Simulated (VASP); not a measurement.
# Te2Mo in VASP: single point with LDA

Aim: the single point of Te2Mo with LDA.

Program: VASP 6.6.1. These are calculated values, not measurements. Logs are shortened: lines on timing, memory, paths and dates and some standing lists are left out, and cuts for length are marked.

### Step 1. The cell of the first run

The cell holds a slab with vacuum, 3 atoms: a = 3.469 Å, b = 3.469 Å, c = 25.260 Å, α = 90.00°, β = 90.00°, γ = 120.00°.

### Step 2. Single point, LDA

INCAR reads:

```
SYSTEM = Te2Mo
PREC = Accurate
ENCUT = 400
EDIFF = 1E-6
ISMEAR = 0
SIGMA = 0.04
LREAL = .False.
LASPH = .True.
NELM = 120
ALGO = Normal
ISIF = 2
LWAVE = .False.
LCHARG = .False.
LDIPOL = .True.
IDIPOL = 3
DIPOL = 0.5 0.5 0.363
GGA = CA
NBANDS = 20
GGA_COMPAT = .False.
NELMDL = -8
```

KPOINTS reads:

```
Automatic mesh
0
Gamma
  12 12 1
  0 0 0
```

POSCAR reads:

```
Te2Mo
1.0
    3.4693234474      0.0000000000      0.0000000000
   -1.7346617237      3.0045222394      0.0000000000
    0.0000000000      0.0000000000     25.2600000000
Te Mo
2 1
Direct
    0.6666666667      0.3333333333      0.2924497654
    0.6666666667      0.3333333333      0.4346044183
    0.3333333333      0.6666666667      0.3634241552
```

Potentials or basis: VASP PAW LDA potentials, release 64 (Te, Mo_sv).

Launch:

```bash
$ cat potpaw_LDA.64/Te/POTCAR potpaw_LDA.64/Mo_sv/POTCAR > POTCAR
$ mpirun -np 1 vasp_std > vasp.out
```

OUTCAR:

```text
SYSTEM = Te2Mo
   PREC = Accurate
   ENCUT = 400
   EDIFF = 1E-6
   ISMEAR = 0
   LREAL = .False.
   LASPH = .True.
   NELM = 120
   ISIF = 2
   GGA = CA
   NELMDL = -8

 ion  position               nearest neighbor table
   1  0.667  0.333  0.292-   3 2.69   3 2.69   3 2.69   2 3.59
   2  0.667  0.333  0.435-   3 2.69   3 2.69   3 2.69   1 3.59
   3  0.333  0.667  0.363-   1 2.69   1 2.69   1 2.69   2 2.69   2 2.69   2 2.69

  LATTYP: Found a hexagonal cell.
 ALAT       =     3.4693234474
 C/A-ratio  =     7.2809584874

  Lattice vectors:

 A1 = (   3.4693234474,   0.0000000000,   0.0000000000)
 A2 = (  -1.7346617237,   3.0045222394,   0.0000000000)
 A3 = (   0.0000000000,   0.0000000000,  25.2600000000)

Analysis of symmetry for initial positions (statically):
=====================================================================
 Subroutine PRICEL returns:
 Original cell was already a primitive cell.

 Routine SETGRP: Setting up the symmetry group for a
 hexagonal supercell.

 Subroutine GETGRP returns: Found  6 space group operations
 (whereof  6 operations were pure point group operations)
 out of a pool of 24 trial point group operations.

The static configuration has the point symmetry C_3v.

Analysis of symmetry for dynamics (positions and initial velocities):
=====================================================================
 Subroutine PRICEL returns:
 Original cell was already a primitive cell.

 Routine SETGRP: Setting up the symmetry group for a
 hexagonal supercell.

 Subroutine GETGRP returns: Found  6 space group operations
 (whereof  6 operations were pure point group operations)
 out of a pool of 24 trial point group operations.

The dynamic configuration has the point symmetry C_3v.

 Subroutine INISYM returns: Found  6 space group operations
 (whereof  6 operations are pure point group operations),
 and found     1 'primitive' translations

----------------------------------------------------------------------------------------

                                     Primitive cell

  volume of cell :     263.3016

  direct lattice vectors                    reciprocal lattice vectors
     3.469323447  0.000000000  0.000000000     0.288240637  0.166415809  0.000000000
    -1.734661724  3.004522239  0.000000000     0.000000000  0.332831619  0.000000000
[... 85 lines left out ...]
   IBRION =     -1    ionic relax: 0-MD 1-quasi-New 2-CG
   NFREE  =      0    steps in history (QN), initial steepest desc. (CG)
   ISIF   =      2    stress and relaxation
   ISYM   =      2    0-nonsym 1-usesym 2-fastsym
   POTIM  = 0.5000    time-step for ionic-motion
   TEBEG  =    0.0;   TEEND  =   0.0 temperature during run
   PSTRESS=    0.0 pullay stress
   NELECT =      26.0000    total number of electrons
   NUPDOWN=      -1.0000    fix difference up-down
   EMIN   =  10.00;   EMAX   =-10.00  energy-range for DOS
   EFERMI =   0.00;   METHOD = LEGACY
   ISMEAR =     0;   SIGMA  =   0.04  broadening in eV -4-tet -1-fermi 0-gaus
   EFERMI_NEDOS =   21; number of points for ismear=-14 and -15
   IALGO  =     38    algorithm
   IMIX   =      4    mixing-type and parameters
     AMIX     =   0.40;   BMIX     =  1.00
     AMIX_MAG =   1.60;   BMIX_MAG =  1.00
  volume/ion in A,a.u.               =      87.77       592.28
  Fermi-wavevector in a.u.,A,eV,Ry     =   0.756684  1.429926  7.790304  0.572571
  Thomas-Fermi vector in A             =   1.854861
   LORBIT       =      0    0 simple, 1 ext, 2 COOP (PROOUT), +10 PAW based schemes
   GGA     = CA    functional components
   LHFCALC =     F    Hartree Fock is set to
   AEXX    =    0.0000 exact exchange contribution
   IVDW    =     0    specifies the selected vdW correction
   LEPSILON=     F    determine dielectric tensor
   LRPA    =     F    only Hartree local field effects (RPA)
 non-spin polarized calculation
 Gauss-broadening in eV      SIGMA  =   0.04
  energy-cutoff  :      400.00
  volume of cell :      263.30
 maximum number of plane-waves:      4824
 NGX is ok and might be reduce to    24
   NGX = 11   NGY = 11   NGZ = 83

 dipolmoment           0.000000      0.000000      0.000005 electrons x Angstroem

 number of electron      26.0000007 magnetization

 dipolmoment           0.000000      0.000000     -0.000438 electrons x Angstroem

 Free energy of the ion-electron system (eV)
  ---------------------------------------------------
  ext. energy  EPLUGINS =         0.00000000
  ---------------------------------------------------
  free energy    TOTEN  =       -20.47026985 eV

  energy without entropy =      -20.47026985  energy(sigma->0) =      -20.47026985

 E-fermi :  -1.1279     XC(G=0):  -3.4439

 val. band max:       -1.4638666292   @ k =   0.3333   0.3333   0.0000
 cond. band min:      -0.2286100145   @ k =   0.3333   0.3333   0.0000
 fundamental gap:      1.2352566147
 Fermi energy:        -1.1278597577

 k-point     1 :       0.0000    0.0000    0.0000
  band No.  band energies     occupation
      1     -61.6874      2.00000
      2     -36.0850      2.00000
      3     -35.9069      2.00000
      4     -35.9069      2.00000
      5     -14.3240      2.00000
      6     -13.3288      2.00000
[... 426 lines left out ...]
     19       3.7802      0.00000
     20       5.8668      0.00000

------------------------ aborting loop because EDIFF is reached ----------------------------------------

 vacuum level on the upper side and lower side of the slab       (xc-potential included)        -0.011        -0.004

  FORCE on cell =-STRESS in cart. coord.  units (eV):
  Direction    XX          YY          ZZ          XY          YZ          ZX
  --------------------------------------------------------------------------------------
  -------------------------------------------------------------------------------------
  Total       -0.0497093     -0.0497093      0.0396256      0.0000000     -0.0000000      0.0000000
  in kB       -0.3024786     -0.3024786      0.2411200      0.0000000     -0.0000000      0.0000000
  external PRESSURE =      -0.1212790 kB  Pullay stress =       0.0000000 kB

 VOLUME and BASIS-vectors are now :
 -----------------------------------------------------------------------------
  energy-cutoff  :      400.00
  volume of cell :      263.30
      direct lattice vectors                 reciprocal lattice vectors
     3.469323447  0.000000000  0.000000000     0.288240637  0.166415809  0.000000000
    -1.734661724  3.004522239  0.000000000     0.000000000  0.332831619  0.000000000
     0.000000000  0.000000000 25.260000000     0.000000000  0.000000000  0.039588282

 POSITION                                       TOTAL-FORCE (eV/Angst)
 -----------------------------------------------------------------------------------
      1.73466      1.00151      7.38728        -0.000000      0.000000     -0.065551
      1.73466      1.00151     10.97811        -0.000000      0.000000      0.005287
     -0.00000      2.00301      9.18009         0.000000     -0.000000      0.060264
 -----------------------------------------------------------------------------------
    total drift:                                0.000000     -0.000000     -0.000572

  FREE ENERGIE OF THE ION-ELECTRON SYSTEM (eV)
  ---------------------------------------------------
  free  energy   TOTEN  =       -20.4702698542 eV

  energy  without entropy=      -20.4702698542  energy(sigma->0) =      -20.47026985

 vacuum level on the upper side and lower side of the slab         3.683         3.691
```

OSZICAR:

```text
N       E                     dE             d eps       ncg     rms          rms(c)
DAV:   1     0.111156351994E+03    0.11116E+03   -0.11324E+04  1064   0.791E+02
DAV:   2    -0.131861884712E+02   -0.12434E+03   -0.12178E+03  1020   0.183E+02
DAV:   3    -0.210320049774E+02   -0.78458E+01   -0.77811E+01  1068   0.401E+01
[... 18 lines left out ...]
DAV:  22    -0.204702558143E+02   -0.24843E-04   -0.61004E-07   784   0.203E-03    0.270E-03
DAV:  23    -0.204702645399E+02   -0.87256E-05   -0.26642E-07   696   0.222E-03    0.641E-04
DAV:  24    -0.204702676620E+02   -0.31221E-05   -0.65007E-08   580   0.114E-03    0.712E-04
DAV:  25    -0.204702695495E+02   -0.18875E-05   -0.38225E-08   596   0.560E-04    0.460E-04
DAV:  26    -0.204702698542E+02   -0.30473E-06   -0.37202E-09   508   0.242E-04
   1 F= -.20470270E+02 E0= -.20470270E+02  d E =-.709709E-34
```

stdout:

```text
POSCAR found type information on POSCAR TeMo
 POSCAR found :  2 types and       3 ions
 scaLAPACK will be used
 LDA part: xc-table for (Slater(with rela. corr.)+CA(PZ))
 , standard interpolation
 POSCAR, INCAR and KPOINTS ok, starting setup
 FFT: planning ... GRIDC
 FFT: planning ... GRID_SOFT
 FFT: planning ... GRID
 WAVECAR not read
 entering main loop
```

It took 2 min on 1 thread of Intel Xeon 8481C, shared host; peak memory 0.27 GiB.

What came out:

| Quantity | Value |
| --- | --- |
| Free energy | -20.4703 eV |
| Largest force | 0.066 eV/Å |
| Band gap on the k mesh | 1.24 eV |

Forces in eV/Å, atoms in the order of the input:
```
Te   0.000  0.000 -0.066
Te   0.000  0.000  0.005
Mo   0.000  0.000  0.060
```

Levels at points of the mesh, in eV from the valence-band top:
```
           k point  band 9  band 10  band 11  band 12  band 13  band 14  band 15  band 16  band 17  band 18
(0.00, 0.00, 0.00)   -1.65    -1.65    -0.82    -0.82    -0.58     3.36     3.36     3.68     3.68     4.39
(0.50, 0.00, 0.00)   -3.39    -2.32    -1.67    -0.76    -0.15     1.58     1.88     3.43     3.92     4.06
```

Caveat: spin-orbit coupling is left out, which moves the levels of the heavy elements.
